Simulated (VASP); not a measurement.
# LaO2F2 (Cmmm) in VASP: a series of runs

Runs on LaO2F2. Level: PBE. Tasks: single point, relaxation of cell and atoms.

Everything below comes from runs of VASP 6.6.1. Logs are shortened: lines on timing, memory, paths and dates and some standing lists are left out, and cuts for length are marked.

**1. The cell of the first run**

The structure is orthorhombic, space group Cmmm (No. 65). Conventional cell: a = 3.939 Å, b = 13.228 Å, c = 3.895 Å, α = 90.00°, β = 90.00°, γ = 90.00°. Within 2.9 Å of La (site symmetry mmm) lie 2 F at 2.09 Å and 8 O at 2.86 Å. O (site symmetry m2m) has 1 O at 1.39 Å within 1.9 Å. Within 2.8 Å of F (site symmetry m2m) lie 1 La at 2.09 Å.

The cell was generated, and may not be a known phase.

**2. Single point, PBE**

The input, INCAR:

```
ALGO = Normal
EDIFF = 1E-7
ENCUT = 520
GGA = PE
ISIF = 2
ISMEAR = 0
LASPH = T
LCHARG = T
LELF = T
LREAL = F
LVHAR = T
LWAVE = F
NBANDS = 26
NELM = 60
PREC = Accurate
SIGMA = 0.1
```

The input, KPOINTS:

```
k-points
0
Gamma
  6 6 6
```

The input, POSCAR:

```
LaO2F2
1.0
    1.9694646241     -6.6140543781      0.0000000000
    1.9694646241      6.6140543781      0.0000000000
    0.0000000000      0.0000000000      3.8953959703
La O F
1 2 2
Direct
    0.0000000000      0.0000000000      0.0000000000
    0.5526978389      0.4473021611      0.5000000000
    0.4473021611      0.5526978389      0.5000000000
    0.8421883218      0.1578116782      0.0000000000
    0.1578116782      0.8421883218      0.0000000000
```

Potentials or basis: VASP PAW PBE potentials, release 64 (La, O, F).

Command:

```sh
$ cat potpaw_PBE.64/La/POTCAR potpaw_PBE.64/O/POTCAR potpaw_PBE.64/F/POTCAR > POTCAR
$ mpirun -np 1 vasp_std > vasp.out
```

OUTCAR:

```text
EDIFF = 1E-7
   ENCUT = 520
   GGA = PE
   ISIF = 2
   ISMEAR = 0
   LASPH = T
   LREAL = F
   NELM = 60
   PREC = Accurate

 ion  position               nearest neighbor table
   1  0.000  0.000  0.000-   4 2.09   5 2.09
   2  0.553  0.447  0.500-   3 1.39
   3  0.447  0.553  0.500-   2 1.39
   4  0.842  0.158  0.000-   1 2.09
   5  0.158  0.842  0.000-   1 2.09

  LATTYP: Found a base centered orthorhombic cell.
 ALAT       =     3.9389292482
 B/A-ratio  =     3.3583006758
 C/A-ratio  =     0.9889479411

  Lattice vectors:

 A1 = (   1.9694646241,  -6.6140543781,   0.0000000000)
 A2 = (   1.9694646241,   6.6140543781,   0.0000000000)
 A3 = (   0.0000000000,   0.0000000000,   3.8953959703)

Analysis of symmetry for initial positions (statically):
=====================================================================
 Subroutine PRICEL returns:
 Original cell was already a primitive cell.

 Routine SETGRP: Setting up the symmetry group for a
 base centered orthorhombic supercell.

 Subroutine GETGRP returns: Found  8 space group operations
 (whereof  8 operations were pure point group operations)
 out of a pool of  8 trial point group operations.

The static configuration has the point symmetry D_2h.

Analysis of symmetry for dynamics (positions and initial velocities):
=====================================================================
 Subroutine PRICEL returns:
 Original cell was already a primitive cell.

 Routine SETGRP: Setting up the symmetry group for a
 base centered orthorhombic supercell.

 Subroutine GETGRP returns: Found  8 space group operations
 (whereof  8 operations were pure point group operations)
 out of a pool of  8 trial point group operations.

The dynamic configuration has the point symmetry D_2h.

 Subroutine INISYM returns: Found  8 space group operations
 (whereof  8 operations are pure point group operations),
 and found     1 'primitive' translations

----------------------------------------------------------------------------------------

                                     Primitive cell

  volume of cell :     101.4840

  direct lattice vectors                    reciprocal lattice vectors
     1.969464624 -6.614054378  0.000000000     0.253876101 -0.075596596  0.000000000
     1.969464624  6.614054378  0.000000000     0.253876101  0.075596596  0.000000000
     0.000000000  0.000000000  3.895395970     0.000000000  0.000000000  0.256713312

  length of vectors
     6.901051095  6.901051095  3.895395970     0.264892280  0.264892280  0.256713312

  position of ions in fractional coordinates (direct lattice)
     0.000000000  0.000000000  0.000000000
     0.552697839  0.447302161  0.500000000
     0.447302161  0.552697839  0.500000000
     0.842188322  0.157811678  0.000000000
     0.157811678  0.842188322  0.000000000

  ion indices of the primitive-cell ions
   primitive index   ion index
                 1           1
                 2           2
                 3           3
                 4           4
                 5           5

----------------------------------------------------------------------------------------

 KPOINTS: k-points

Automatic generation of k-mesh.
 Grid dimensions read from file:
 generate k-points for:    6    6    6

 Generating k-lattice:

  Cartesian coordinates                     Fractional coordinates (reciprocal lattice)
     0.042312684 -0.012599433  0.000000000     0.166666667  0.000000000  0.000000000
     0.042312684  0.012599433  0.000000000     0.000000000  0.166666667  0.000000000
     0.000000000  0.000000000  0.042785552     0.000000000  0.000000000  0.166666667

  Length of vectors
     0.044148713  0.044148713  0.042785552

  Shift w.r.t. Gamma in fractional coordinates (k-lattice)
     0.000000000  0.000000000  0.000000000

 Subroutine IBZKPT returns following result:
 ===========================================

 Found     52 irreducible k-points:

 Following reciprocal coordinates:
            Coordinates               Weight
  0.000000  0.000000  0.000000      1.000000
  0.166667 -0.000000  0.000000      4.000000
  0.333333 -0.000000  0.000000      4.000000
  0.500000 -0.000000  0.000000      2.000000
  0.166667  0.166667  0.000000      2.000000
  0.333333  0.166667  0.000000      4.000000
[... 16 lines left out ...]
  0.333333  0.333333  0.166667      4.000000
  0.500000  0.333333  0.166667      8.000000
 [... further k-points ...]
   k-points           NKPTS =     52   k-points in BZ     NKDIM =     52   number of bands    NBANDS=     26
   number of dos      NEDOS =    301   number of ions     NIONS =      5
   total plane-waves  NPLWV =  87480
   dimension x,y,z NGX =    54 NGY =   54 NGZ =   30
   dimension x,y,z NGXF=   108 NGYF=  108 NGZF=   60
   ions per type =               1   2   2
   NGX,Y,Z   is equivalent  to a cutoff of  13.01, 13.01, 12.80 a.u.
   NGXF,Y,Z  is equivalent  to a cutoff of  26.02, 26.02, 25.61 a.u.
 SYSTEM =  unknown system
   PREC   = accura    normal or accurate (medium, high low for compatibility)
   ISTART =      0    job   : 0-new  1-cont  2-samecut
   ICHARG =      2    charge: 1-file 2-atom 10-const
   ISPIN  =      1    spin polarized calculation?
   LNONCOLLINEAR =      F non collinear calculations
   LSORBIT =      F    spin-orbit coupling
   LASPH  =      T    aspherical Exc in radial PAW
   ENCUT  =  520.0 eV  38.22 Ry    6.18 a.u.  12.83 12.83  7.24*2*pi/ulx,y,z
   NELM   =     60;   NELMIN=  2; NELMDL= -5     # of ELM steps
   EDIFF  = 0.1E-06   stopping-criterion for ELM
   LREAL  =      F    real-space projection
   EDIFFG = 0.1E-05   stopping-criterion for IOM
   NSW    =      0    number of steps for IOM
   IBRION =     -1    ionic relax: 0-MD 1-quasi-New 2-CG
   NFREE  =      0    steps in history (QN), initial steepest desc. (CG)
   ISIF   =      2    stress and relaxation
   ISYM   =      2    0-nonsym 1-usesym 2-fastsym
   POTIM  = 0.5000    time-step for ionic-motion
   TEBEG  =    0.0;   TEEND  =   0.0 temperature during run
   PSTRESS=    0.0 pullay stress
   NELECT =      37.0000    total number of electrons
   NUPDOWN=      -1.0000    fix difference up-down
   EMIN   =  10.00;   EMAX   =-10.00  energy-range for DOS
   EFERMI =   0.00;   METHOD = LEGACY
   ISMEAR =     0;   SIGMA  =   0.10  broadening in eV -4-tet -1-fermi 0-gaus
   EFERMI_NEDOS =   21; number of points for ismear=-14 and -15
   IALGO  =     38    algorithm
   IMIX   =      4    mixing-type and parameters
     AMIX     =   0.40;   BMIX     =  1.00
     AMIX_MAG =   1.60;   BMIX_MAG =  1.00
  volume/ion in A,a.u.               =      20.30       136.97
  Fermi-wavevector in a.u.,A,eV,Ry     =   1.169525  2.210082 18.609899  1.367789
  Thomas-Fermi vector in A             =   2.305997
   LORBIT       =      0    0 simple, 1 ext, 2 COOP (PROOUT), +10 PAW based schemes
   GGA     = PE    functional components
   LHFCALC =     F    Hartree Fock is set to
   AEXX    =    0.0000 exact exchange contribution
   IVDW    =     0    specifies the selected vdW correction
   LEPSILON=     F    determine dielectric tensor
   LRPA    =     F    only Hartree local field effects (RPA)
 non-spin polarized calculation
 Gauss-broadening in eV      SIGMA  =   0.10
  energy-cutoff  :      520.00
  volume of cell :      101.48
 maximum number of plane-waves:      2758
 NGX is ok and might be reduce to    54

 number of electron      37.0000005 magnetization

 Free energy of the ion-electron system (eV)
  ---------------------------------------------------
  ext. energy  EPLUGINS =         0.00000000
  ---------------------------------------------------
  free energy    TOTEN  =       -28.52121422 eV

  energy without entropy =      -28.44402035  energy(sigma->0) =      -28.48261728

 E-fermi :  -0.7417     XC(G=0):  -7.8005

 val. band max:       -0.7442809333   @ k =  -0.3333   0.1667   0.1667
 cond. band min:      -0.7405755120   @ k =  -0.3333   0.3333   0.1667
 fundamental gap:      0.0037054213
 Fermi energy:        -0.7416610995

 k-point     1 :       0.0000    0.0000    0.0000
  band No.  band energies     occupation
      1     -31.1658      2.00000
      2     -23.1098      2.00000
      3     -21.7797      2.00000
      4     -20.9228      2.00000
      5     -14.8238      2.00000
      6     -14.8200      2.00000
[... 18 lines left out ...]
     25       4.1843      0.00000
     26       4.6037      0.00000

 k-point     2 :       0.1667   -0.0000    0.0000
  band No.  band energies     occupation
      1     -31.1516      2.00000
      2     -23.1433      2.00000
      3     -21.7811      2.00000
      4     -20.9137      2.00000
      5     -14.8472      2.00000
      6     -14.7820      2.00000
[... 18 lines left out ...]
     25       4.2911      0.00000
     26       4.5934      0.00000

 k-point     3 :       0.3333   -0.0000    0.0000
  band No.  band energies     occupation
      1     -31.1228      2.00000
      2     -23.2107      2.00000
      3     -21.7836      2.00000
      4     -20.8953      2.00000
      5     -14.8905      2.00000
      6     -14.7122      2.00000
[... 18 lines left out ...]
     25       4.4759      0.00000
     26       4.5942      0.00000

 k-point     4 :       0.5000   -0.0000    0.0000
  band No.  band energies     occupation
      1     -31.1082      2.00000
      2     -23.2448      2.00000
      3     -21.7850      2.00000
      4     -20.8863      2.00000
      5     -14.9105      2.00000
      6     -14.6795      2.00000
[... 18 lines left out ...]
     25       4.4810      0.00000
     26       4.5953      0.00000
[... 496 lines left out ...]
      1     -31.1502      2.00000
      2     -23.1423      2.00000
      3     -21.7866      2.00000
      4     -20.9053      2.00000
      5     -14.8464      2.00000
      6     -14.7900      2.00000
[... 18 lines left out ...]
     25       4.2813      0.00000
     26       4.5997      0.00000

 k-point    23 :       0.3333    0.3333    0.1667
  band No.  band energies     occupation
      1     -31.1104      2.00000
      2     -23.2027      2.00000
      3     -21.7965      2.00000
      4     -20.8708      2.00000
      5     -15.0153      2.00000
      6     -14.7938      2.00000
[... 18 lines left out ...]
     25       4.4732      0.00000
     26       4.6463      0.00000

 k-point    24 :       0.5000    0.3333    0.1667
  band No.  band energies     occupation
      1     -31.1370      2.00000
      2     -23.1621      2.00000
      3     -21.8102      2.00000
      4     -20.8671      2.00000
      5     -14.9461      2.00000
      6     -14.7488      2.00000
[... 18 lines left out ...]
     25       4.3991      0.00000
     26       4.6007      0.00000

 [... further k-points ...]
[... 5 lines left out ...]
  --------------------------------------------------------------------------------------
  -------------------------------------------------------------------------------------
  Total       -0.0312773      0.4393027      0.0662310      0.0000000      0.0000000      0.0000000
  in kB       -0.4937899      6.9354865      1.0456213      0.0000000      0.0000000      0.0000000
  external PRESSURE =       2.4957726 kB  Pullay stress =       0.0000000 kB

 VOLUME and BASIS-vectors are now :
 -----------------------------------------------------------------------------
  energy-cutoff  :      520.00
  volume of cell :      101.48
      direct lattice vectors                 reciprocal lattice vectors
     1.969464624 -6.614054378  0.000000000     0.253876101 -0.075596596  0.000000000
     1.969464624  6.614054378  0.000000000     0.253876101  0.075596596  0.000000000
     0.000000000  0.000000000  3.895395970     0.000000000  0.000000000  0.256713312

 POSITION                                       TOTAL-FORCE (eV/Angst)
 -----------------------------------------------------------------------------------
      0.00000      0.00000      0.00000         0.000000     -0.000000     -0.000000
      1.96946     -0.69709      1.94770         0.000000     -0.383126      0.000000
      1.96946      0.69709      1.94770         0.000000      0.383126     -0.000000
      1.96946     -4.52650      0.00000         0.000000     -0.011872     -0.000000
      1.96946      4.52650      0.00000         0.000000      0.011872     -0.000000
 -----------------------------------------------------------------------------------
    total drift:                                0.000000      0.000000      0.000000

  FREE ENERGIE OF THE ION-ELECTRON SYSTEM (eV)
  ---------------------------------------------------
  free  energy   TOTEN  =       -28.5212142164 eV

  energy  without entropy=      -28.4440203532  energy(sigma->0) =      -28.48261728
```

It took 2.5 min on 1 thread of Intel Xeon 6975P-C (Granite Rapids), shared host; peak memory 0.37 GiB.

Results:

| Property | Result |
| --- | --- |
| Free energy | -28.5212 eV |
| Pressure | 0.2 GPa |
| Largest force | 0.383 eV/Å |
| Band gap on the k mesh | zero (an odd number of electrons rules out a gap without spin polarisation) |

Forces on the atoms (eV/Å):
```
La   0.000  0.000  0.000
O    0.000 -0.383  0.000
O    0.000  0.383  0.000
F    0.000 -0.012  0.000
F    0.000  0.012  0.000
```

Caveat: spin-orbit coupling is left out, which moves the levels of the heavy elements; an odd number of electrons without spin polarisation forces a metal; a magnetic or distorted state may lie lower.

(Part 1 of 2 ends here.)
